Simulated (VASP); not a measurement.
Set up this calculation in VASP 6.6.1, as the native input.

```
Task                   : single point
Functional             : PBEsol
Dispersion             : D3(BJ)
Potentials or basis    : VASP PAW PBE potentials, release 64 (O, Sr_sv, Mg)
Cutoff                 : 520 eV
k mesh                 : 2 × 2 × 2, shifted
Occupations            : fermi-dirac, width 0.05 eV
Spin                   : collinear spin
Starting moments       : [0.125, 0.125, 0.125, 0.125, 0.125, 0.125, 0.125, 0.125, 0.125, 0.125, 0.125, 0.125, 0.125, 0.125, 0.125, 0.125] μB
Dipole correction      : no
Further INCAR settings : ALGO = Normal; EDIFF = 1e-06; NBANDS = 78
```

The structure of Sr7MgO8 (a cell with a defect) lies in POSCAR:

```
Sr7MgO8
1.0
    0.0000000000      5.1227470000      5.1227470000
    5.1227470000      0.0000000000      5.1227470000
    5.1227470000      5.1227470000      0.0000000000
O Sr Mg
8 7 1
Direct
    0.7496670000      0.2531930000      0.2544450000
    0.2580810000      0.7459450000      0.7441940000
    0.2484370000      0.7531300000      0.2477790000
    0.7413810000      0.2504920000      0.7535320000
    0.2501560000      0.2499770000      0.7537640000
    0.7506600000      0.7512380000      0.2511000000
    0.2442640000      0.2481830000      0.2556550000
    0.7592140000      0.7470130000      0.7407310000
    0.9998730000      0.0014680000      0.9973440000
    0.9958480000      0.9966100000      0.4986590000
    0.5052010000      0.5014170000      0.0002790000
    0.0024350000      0.5033700000      0.9955600000
    0.4972970000      0.0057300000      0.4952540000
    0.4980940000      0.9971580000      0.0031590000
    0.9976310000      0.5002540000      0.5038690000
    0.4961710000      0.5047550000      0.4972380000
```

These files were run (other wordings do the same):

INCAR

```
SYSTEM = Sr7MgO8
PREC = Accurate ; ENCUT = 520
EDIFF = 1E-6 ; ISMEAR = -1
SIGMA = 0.05 ; LREAL = .FALSE.
LASPH = .TRUE. ; NELM = 200
ALGO = Normal ; ISIF = 2
LWAVE = .FALSE. ; LCHARG = .FALSE.
ISPIN = 2 ; MAGMOM = 0.125 0.125 0.125 0.125 0.125 0.125 0.125 0.125 0.125 0.125 0.125 0.125 0.125 0.125 0.125 0.125
LORBIT = 11 ; GGA = PS
IVDW = 12 ; NBANDS = 78
GGA_COMPAT = .FALSE.
```

KPOINTS

```
Automatic mesh
0
Gamma
  2 2 2
  0.5 0.5 0.5
```

Potentials or basis: VASP PAW PBE potentials, release 64 (O, Sr_sv, Mg).

Command:

```sh
$ cat potpaw_PBE.64/O/POTCAR potpaw_PBE.64/Sr_sv/POTCAR potpaw_PBE.64/Mg/POTCAR > POTCAR
$ mpirun -np 1 vasp_std > vasp.out
```

It gave:

```
Pressure                                              : -5.8 GPa
Largest force                                         : 0.664 eV/Å
Band gap on the k mesh                                : 3.80 eV
Net moment                                            : 0.00 μB per cell
Valence electrons inside the program's atomic spheres : O 4.93, 4.94, 4.95, 4.96 (each value once); Sr 8.05, 8.07, 8.06 (each value once); Mg 0.22
Dispersion energy per atom                            : -0.246 eV
```

Caveat: three body term missing; the PAW data sets were made with another functional, which shifts forces and pressure a little.

Wall time 21 min on 1 thread of Intel(R) Xeon(R) Processor (Emerald Rapids) (shared host), peak memory 0.81 GiB.
